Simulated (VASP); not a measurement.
# Cr (I4/mmm) in VASP: further runs

Cr is run at these levels: PBE; tasks: single point.

All numbers are computed with VASP 6.6.1; they aren't measurements. Logs are shortened: lines on timing, memory, paths and dates and some standing lists are left out, and cuts for length are marked.

## (1) The cell of the first run

The structure is tetragonal, space group I4/mmm (No. 139). The conventional cell has a = 2.884 Å, b = 2.884 Å, c = 2.769 Å, α = 90.00°, β = 90.00°, γ = 90.00°. Cr (site symmetry 4/mmm) has 14 Cr at 2.46 to 2.88 Å within 3.3 Å.

## (2) Single point, PBE (strain +0.000 along x and y, -0.040 along z)

The input, INCAR:

```
SYSTEM = Cr
ALGO = Fast
EDIFF = 1E-7
ENCUT = 520
GGA = PE
ISIF = 2
ISMEAR = 0
LASPH = .TRUE.
LCHARG = .TRUE.
LELF = .TRUE.
LREAL = .FALSE.
LVHAR = .TRUE.
LWAVE = .FALSE.
NBANDS = 12
NELM = 80
PREC = Accurate
SIGMA = 0.15
```

The input, KPOINTS:

```
k-points
0
G
  24 24 24
  0 0 0
```

The input, POSCAR:

```
Cr
1.0
   -1.4419500000      1.4419500000      1.3842720000
    1.4419500000     -1.4419500000      1.3842720000
    1.4419500000      1.4419500000     -1.3842720000
Cr
1
Direct
    0.0000000000      0.0000000000      0.0000000000
```

Potentials or basis: VASP PAW PBE potentials, release 64 (Cr_pv).

Started as:

```bash
$ cat potpaw_PBE.64/Cr_pv/POTCAR > POTCAR
$ mpirun -np 1 vasp_std > vasp.out
```

OUTCAR:

```text
SYSTEM = Cr
   EDIFF = 1E-7
   ENCUT = 520
   GGA = PE
   ISIF = 2
   ISMEAR = 0
   LASPH = .TRUE.
   LREAL = .FALSE.
   NELM = 80
   PREC = Accurate

 ion  position               nearest neighbor table
   1  0.000  0.000  0.000-

  LATTYP: Found a body centered tetragonal cell.
 ALAT       =     2.8839000000
 C/A-ratio  =     0.9600000000

  Lattice vectors:

 A1 = (  -1.4419500000,   1.4419500000,   1.3842720000)
 A2 = (   1.4419500000,  -1.4419500000,   1.3842720000)
 A3 = (   1.4419500000,   1.4419500000,  -1.3842720000)

Analysis of symmetry for initial positions (statically):
=====================================================================
 Subroutine PRICEL returns:
 Original cell was already a primitive cell.

 Routine SETGRP: Setting up the symmetry group for a
 body centered tetragonal supercell.

 Subroutine GETGRP returns: Found 16 space group operations
 (whereof 16 operations were pure point group operations)
 out of a pool of 16 trial point group operations.

The static configuration has the point symmetry D_4h.

Analysis of symmetry for dynamics (positions and initial velocities):
=====================================================================
 Subroutine PRICEL returns:
 Original cell was already a primitive cell.

 Routine SETGRP: Setting up the symmetry group for a
 body centered tetragonal supercell.

 Subroutine GETGRP returns: Found 16 space group operations
 (whereof 16 operations were pure point group operations)
 out of a pool of 16 trial point group operations.

The dynamic configuration has the point symmetry D_4h.

 Subroutine INISYM returns: Found 16 space group operations
 (whereof 16 operations are pure point group operations),
 and found     1 'primitive' translations

----------------------------------------------------------------------------------------

                                     Primitive cell

  volume of cell :      11.5128

  direct lattice vectors                    reciprocal lattice vectors
    -1.441950000  1.441950000  1.384272000     0.000000000  0.346752661  0.361200689
     1.441950000 -1.441950000  1.384272000     0.346752661  0.000000000  0.361200689
     1.441950000  1.441950000 -1.384272000     0.346752661  0.346752661  0.000000000

  length of vectors
     2.464680218  2.464680218  2.464680218     0.500702852  0.500702852  0.490382316

  position of ions in fractional coordinates (direct lattice)
     0.000000000  0.000000000  0.000000000

  ion indices of the primitive-cell ions
   primitive index   ion index
                 1           1

----------------------------------------------------------------------------------------

 KPOINTS: k-points

Automatic generation of k-mesh.
 Grid dimensions read from file:
 generate k-points for:   24   24   24

 Generating k-lattice:

  Cartesian coordinates                     Fractional coordinates (reciprocal lattice)
     0.000000000  0.014448028  0.015050029     0.041666667  0.000000000 -0.000000000
     0.014448028  0.000000000  0.015050029     0.000000000  0.041666667 -0.000000000
     0.014448028  0.014448028  0.000000000     0.000000000  0.000000000  0.041666667

  Length of vectors
     0.020862619  0.020862619  0.020432597

  Shift w.r.t. Gamma in fractional coordinates (k-lattice)
     0.000000000  0.000000000  0.000000000

 Subroutine IBZKPT returns following result:
 ===========================================

 Found   1063 irreducible k-points:

 Following reciprocal coordinates:
            Coordinates               Weight
  0.000000  0.000000  0.000000      1.000000
  0.041667  0.000000  0.000000      8.000000
  0.083333  0.000000  0.000000      8.000000
  0.125000  0.000000  0.000000      8.000000
  0.166667  0.000000 -0.000000      8.000000
  0.208333  0.000000  0.000000      8.000000
[... 16 lines left out ...]
  0.416667  0.041667  0.000000     16.000000
  0.458333  0.041667  0.000000     16.000000
 [... further k-points ...]
   k-points           NKPTS =   1063   k-points in BZ     NKDIM =   1063   number of bands    NBANDS=     12
   number of dos      NEDOS =    301   number of ions     NIONS =      1
   total plane-waves  NPLWV =   5832
   dimension x,y,z NGX =    18 NGY =   18 NGZ =   18
   dimension x,y,z NGXF=    36 NGYF=   36 NGZF=   36
   ions per type =               1
   NGX,Y,Z   is equivalent  to a cutoff of  12.14, 12.14, 12.14 a.u.
   NGXF,Y,Z  is equivalent  to a cutoff of  24.28, 24.28, 24.28 a.u.
 SYSTEM =  Cr
   PREC   = accura    normal or accurate (medium, high low for compatibility)
   ISTART =      0    job   : 0-new  1-cont  2-samecut
   ICHARG =      2    charge: 1-file 2-atom 10-const
   ISPIN  =      1    spin polarized calculation?
   LNONCOLLINEAR =      F non collinear calculations
   LSORBIT =      F    spin-orbit coupling
   LASPH  =      T    aspherical Exc in radial PAW
   ENCUT  =  520.0 eV  38.22 Ry    6.18 a.u.   4.58  4.58  4.58*2*pi/ulx,y,z
   NELM   =     80;   NELMIN=  2; NELMDL= -5     # of ELM steps
   EDIFF  = 0.1E-06   stopping-criterion for ELM
   LREAL  =      F    real-space projection
   EDIFFG = 0.1E-05   stopping-criterion for IOM
   NSW    =      0    number of steps for IOM
   IBRION =     -1    ionic relax: 0-MD 1-quasi-New 2-CG
   NFREE  =      0    steps in history (QN), initial steepest desc. (CG)
   ISIF   =      2    stress and relaxation
   ISYM   =      2    0-nonsym 1-usesym 2-fastsym
   POTIM  = 0.5000    time-step for ionic-motion
   TEBEG  =    0.0;   TEEND  =   0.0 temperature during run
   PSTRESS=    0.0 pullay stress
   NELECT =      12.0000    total number of electrons
   NUPDOWN=      -1.0000    fix difference up-down
   EMIN   =  10.00;   EMAX   =-10.00  energy-range for DOS
   EFERMI =   0.00;   METHOD = LEGACY
   ISMEAR =     0;   SIGMA  =   0.15  broadening in eV -4-tet -1-fermi 0-gaus
   EFERMI_NEDOS =   21; number of points for ismear=-14 and -15
   IALGO  =     68    algorithm
   IMIX   =      4    mixing-type and parameters
     AMIX     =   0.40;   BMIX     =  1.00
     AMIX_MAG =   1.60;   BMIX_MAG =  1.00
  volume/ion in A,a.u.               =      11.51        77.69
  Fermi-wavevector in a.u.,A,eV,Ry     =   1.659872  3.136704 37.486439  2.755176
  Thomas-Fermi vector in A             =   2.747206
   LORBIT       =      0    0 simple, 1 ext, 2 COOP (PROOUT), +10 PAW based schemes
   GGA     = PE    functional components
   LHFCALC =     F    Hartree Fock is set to
   AEXX    =    0.0000 exact exchange contribution
   IVDW    =     0    specifies the selected vdW correction
   LEPSILON=     F    determine dielectric tensor
   LRPA    =     F    only Hartree local field effects (RPA)
 non-spin polarized calculation
 RMM-DIIS sequential band-by-band and
 Gauss-broadening in eV      SIGMA  =   0.15
  energy-cutoff  :      520.00
  volume of cell :       11.51
 maximum number of plane-waves:       331
   NGX =  9   NGY =  9   NGZ =  9

 number of electron      11.9999999 magnetization

 Free energy of the ion-electron system (eV)
  ---------------------------------------------------
  ext. energy  EPLUGINS =         0.00000000
  ---------------------------------------------------
  free energy    TOTEN  =        -9.50593223 eV

  energy without entropy =       -9.49843336  energy(sigma->0) =       -9.50218279

 E-fermi :  11.0327     XC(G=0): -13.6927

 val. band max:       11.0270763277   @ k =  -0.2500   0.2917   0.2500
 cond. band min:      11.0369645277   @ k =  -0.1667   0.2500   0.0833
 fundamental gap:      0.0098881999
 Fermi energy:        11.0326784613

 k-point     1 :       0.0000    0.0000    0.0000
  band No.  band energies     occupation
      1     -31.7081      2.00000
      2     -31.7081      2.00000
      3     -31.6856      2.00000
      4       3.1515      2.00000
      5       9.8815      2.00000
      6      10.2325      2.00000
      7      10.2325      2.00000
      8      11.9694      0.00000
      9      12.3372      0.00000
     10      18.1304      0.00000
     11      33.0408      0.00000
     12      33.0411      0.00000

 k-point     2 :       0.0417    0.0000    0.0000
  band No.  band energies     occupation
      1     -31.7188      2.00000
      2     -31.7132      2.00000
      3     -31.6918      2.00000
      4       3.2295      2.00000
      5       9.8904      2.00000
      6      10.2258      2.00000
      7      10.2444      2.00000
      8      11.9667      0.00000
      9      12.3103      0.00000
     10      18.1304      0.00000
     11      32.9625      0.00000
     12      33.0973      0.00000

 k-point     3 :       0.0833    0.0000    0.0000
  band No.  band energies     occupation
      1     -31.7630      2.00000
      2     -31.7284      2.00000
      3     -31.6967      2.00000
      4       3.4600      2.00000
      5       9.8677      2.00000
      6      10.2000      2.00000
      7      10.3306      2.00000
      8      11.9557      0.00000
      9      12.2465      0.00000
     10      18.1304      0.00000
     11      32.6447      0.00000
     12      33.2650      0.00000
[... 286 lines left out ...]
 k-point    23 :       0.4167    0.0417    0.0000
  band No.  band energies     occupation
      1     -32.5829      2.00000
      2     -31.9995      2.00000
      3     -31.7231      2.00000
      4       6.6196      2.00000
      5       8.4872      2.00000
      6      11.4884      0.00002
      7      12.2515      0.00000
      8      12.7374      0.00000
      9      13.8456      0.00000
     10      18.1257      0.00000
     11      21.8128      0.00000
     12      28.1002      0.00000

 k-point    24 :       0.4583    0.0417    0.0000
  band No.  band energies     occupation
      1     -32.6115      2.00000
      2     -32.0099      2.00000
      3     -31.7234      2.00000
      4       6.6073      2.00000
      5       8.4400      2.00000
      6      11.8095      0.00000
      7      12.2679      0.00000
      8      12.8272      0.00000
      9      14.0493      0.00000
     10      18.1240      0.00000
     11      21.1974      0.00000
     12      27.9083      0.00000

 [... further k-points ...]

------------------------ aborting loop because EDIFF is reached ----------------------------------------

  FORCE on cell =-STRESS in cart. coord.  units (eV):
  Direction    XX          YY          ZZ          XY          YZ          ZX
  --------------------------------------------------------------------------------------
  -------------------------------------------------------------------------------------
  Total       -0.3071034     -0.3071034      0.7546465      0.0000000      0.0000000     -0.0000000
  in kB      -42.7379217    -42.7379217    105.0200690      0.0000000      0.0000000     -0.0000000
  external PRESSURE =       6.5147419 kB  Pullay stress =       0.0000000 kB

 VOLUME and BASIS-vectors are now :
 -----------------------------------------------------------------------------
  energy-cutoff  :      520.00
  volume of cell :       11.51
      direct lattice vectors                 reciprocal lattice vectors
    -1.441950000  1.441950000  1.384272000     0.000000000  0.346752661  0.361200689
     1.441950000 -1.441950000  1.384272000     0.346752661  0.000000000  0.361200689
     1.441950000  1.441950000 -1.384272000     0.346752661  0.346752661  0.000000000

 POSITION                                       TOTAL-FORCE (eV/Angst)
 -----------------------------------------------------------------------------------
      0.00000      0.00000      0.00000         0.000000      0.000000     -0.000000
 -----------------------------------------------------------------------------------
    total drift:                                0.000000      0.000000      0.000000

  FREE ENERGIE OF THE ION-ELECTRON SYSTEM (eV)
  ---------------------------------------------------
  free  energy   TOTEN  =        -9.5059322258 eV

  energy  without entropy=       -9.4984333574  energy(sigma->0) =       -9.50218279
```

Run time: 54 s. Hardware: 1 thread of Intel Xeon 6975P-C (Granite Rapids), shared host; peak memory 0.24 GiB.

Results:

```
Free energy            : -9.5059 eV
Pressure               : 0.7 GPa
Band gap on the k mesh : zero (band 6 reaches 13.45 eV, above the bottom of band 7 at 10.16 eV)
```

Stress tensor (GPa, compression positive):
```
-4.27  0.00  0.00
 0.00 -4.27  0.00
 0.00  0.00 10.50
```

Levels at points of the mesh, in eV from the Fermi level:
```tsv
k point	band 4	band 5	band 6	band 7	band 8	band 9
(0.00, 0.00, 0.00)	-7.88	-1.15	-0.80	-0.80	0.94	1.30
(0.50, 0.00, 0.00)	-4.47	-2.61	1.16	1.25	1.63	2.84
(0.50, 0.50, 0.00)	-4.43	-2.20	0.86	0.88	1.36	2.80
(0.50, 0.50, 0.50)	-4.41	-4.28	2.42	2.42	2.49	7.09
```

Caveat: the cell differs from its parent crystal (strain +0.000 along x and y, -0.040 along z); the run has no spin polarisation.

## (3) Single point, PBE (strain +0.000 along x and y, +0.040 along z)

The input, INCAR:

```
SYSTEM = Cr
PREC = Accurate ; ENCUT = 520
EDIFF = 1E-7 ; ISMEAR = 0
SIGMA = 0.15 ; LREAL = .False.
LASPH = .True. ; NELM = 100
ALGO = Fast ; ISIF = 2
LWAVE = .False. ; LCHARG = .False.
GGA = PE ; NBANDS = 12
```

The input, KPOINTS:

```
Automatic mesh
0
Gamma
  24 24 24
  0 0 0
```

The input, POSCAR:

```
Cr
1.0
   -1.4419500000      1.4419500000      1.4996280000
    1.4419500000     -1.4419500000      1.4996280000
    1.4419500000      1.4419500000     -1.4996280000
Cr
1
Direct
    0.0000000000      0.0000000000      0.0000000000
```

Potentials or basis: VASP PAW PBE potentials, release 64 (Cr_pv).

Started as:

```bash
$ cat potpaw_PBE.64/Cr_pv/POTCAR > POTCAR
$ mpirun -np 1 vasp_std > vasp.out
```

It took 60 s on 1 thread of Intel Xeon 6975P-C (Granite Rapids), shared host; peak memory 0.26 GiB.

The run converged. Its results:

```yaml
Free_energy: -9.4551 eV
Pressure: -16.9 GPa
Band_gap_on_the_k_mesh: zero (band 6 reaches 12.06 eV, above the bottom of band 7 at 9.25 eV)
```

Stress tensor (GPa, compression positive):
```
-13.27   0.00   0.00
  0.00 -13.27   0.00
  0.00   0.00 -24.30
```

Levels at points of the mesh, in eV from the Fermi level:
```
           k point  band 4  band 5  band 6  band 7  band 8  band 9
(0.00, 0.00, 0.00)   -7.57   -0.91   -0.91   -0.63    0.88    1.17
(0.50, 0.00, 0.00)   -4.06   -2.09    0.84    0.85    1.34    2.51
(0.50, 0.50, 0.00)   -4.08   -2.43    1.17    1.22    1.43    2.56
(0.50, 0.50, 0.50)   -3.92   -3.81    2.14    2.21    2.21    7.06
```

Caveat: the cell differs from its parent crystal (strain +0.000 along x and y, +0.040 along z); the run has no spin polarisation.

## (4) Single point, PBE (strain -0.040 along x and y, -0.080 along z)

The input, INCAR:

```
PREC     = Accurate       # precision mode
ENCUT    = 520            # plane-wave cutoff, eV
EDIFF    = 1E-7           # SCF threshold, eV
ISMEAR   = 0              # smearing method
SIGMA    = 0.15           # smearing width, eV
LREAL    = False          # projectors in reciprocal space
LASPH    = True           # aspherical terms in the spheres
NELM     = 60             # most SCF steps
ALGO     = Normal         # electronic algorithm
ISIF     = 2              # what is computed and relaxed
LWAVE    = False          # write WAVECAR
LCHARG   = False          # write CHGCAR
GGA      = PE             # functional
NBANDS   = 12             # bands
```

The input, KPOINTS:

```
regular mesh
0
Gamma
  24 24 24
```

The input, POSCAR:

```
Cr
1.0
   -1.3842720000      1.3842720000      1.3265940000
    1.3842720000     -1.3842720000      1.3265940000
    1.3842720000      1.3842720000     -1.3265940000
Cr
1
Direct
    0.0000000000      0.0000000000      0.0000000000
```

Started as:

```bash
$ cat potpaw_PBE.64/Cr_pv/POTCAR > POTCAR
$ mpirun -np 1 vasp_std > vasp.out
```

Wall time 34 s (1 thread of Intel Xeon 6975P-C (Granite Rapids), shared host); peak memory 0.23 GiB.

Results (log left out):

* Free energy: -9.3394 eV
* Pressure: 42.8 GPa
* Band gap on the k mesh: zero (band 6 reaches 15.80 eV, above the bottom of band 7 at 11.88 eV)

Stress tensor (GPa, compression positive):
```
35.98  0.00  0.00
 0.00 35.98  0.00
 0.00  0.00 56.40
```

Levels at points of the mesh, in eV from the Fermi level:
```csv
k point,band 4,band 5,band 6,band 7,band 8,band 9
"(0.00, 0.00, 0.00)",-8.32,-1.40,-0.97,-0.97,1.04,1.51
"(0.50, 0.00, 0.00)",-5.17,-3.13,1.36,1.64,1.92,3.37
"(0.50, 0.50, 0.00)",-5.10,-2.63,1.01,1.19,1.58,3.32
"(0.50, 0.50, 0.50)",-5.29,-5.13,2.86,2.86,2.95,7.17
```

Caveat: the cell differs from its parent crystal (strain -0.040 along x and y, -0.080 along z); the run has no spin polarisation. Spin polarisation is off, so any magnetic state and its effect on volume and gap are missing.

## (5) Summary

| cell | gap on the mesh (eV) | pressure (GPa) |
| --- | --- | --- |
| a = 2.465 Å, angles 108.4, 108.4, 111.7°, 1 atom | none | 0.7 |
| a = 2.531 Å, angles 110.5, 110.5, 107.3°, 1 atom | none | -16.9 |
| a = 2.365 Å, angles 108.3, 108.3, 111.8°, 1 atom | none | 42.8 |

Alike in all rows: task single point; level PBE; potentials or basis VASP PAW PBE potentials, release 64 (Cr_pv); no spin polarisation; k mesh 24 × 24 × 24; cutoff (eV) 520; smearing gaussian 0.15 eV.

Caveats: the run has no spin polarisation.

Total energies depend on the potentials used, so only differences within one code and one set of settings carry meaning.
